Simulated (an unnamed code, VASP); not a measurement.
# Two plane-wave programs on CsCl

```xyz
2
Lattice="0.0000 3.5363 3.5363 3.5363 0.0000 3.5363 3.5363 3.5363 0.0000" Properties=species:S:1:pos:R:3 pbc="T T T"
Cs    0.0000    0.0000    0.0000
Cl    3.5363    3.5363    3.5363
```

Alike in both runs: functional PBE; k mesh 6 × 6 × 6; occupations gaussian, width 0.02 eV; no spin polarisation.

The unnamed code relaxed the structure, and its values are those at the end. VASP's run is a single point on that final structure, the one shown.

```csv
,VASP,unnamed code
version,VASP 6.6.1,unnamed code
potentials or method,"VASP PAW PBE potentials, release 64 (Cs_sv, Cl), cutoff 500 eV","scalar-relativistic, plane waves, PAW"
valence electrons in the cell,16,16
```

The unnamed code gave:

| Item | Value |
| --- | --- |
| gap on the k mesh at the Fermi level (eV) | 4.85 |
| least direct gap on the mesh (eV) | 4.86 |
| pressure (GPa) | 0.0 |

What did VASP give for the same quantities?

gap on the k mesh at the Fermi level (eV): 4.84; least direct gap on the mesh (eV): 4.84; pressure (GPa): 0.0.

With one functional, cell and mesh, what is left measures potentials, basis and numerics.

Neither program's run includes spin-orbit coupling.
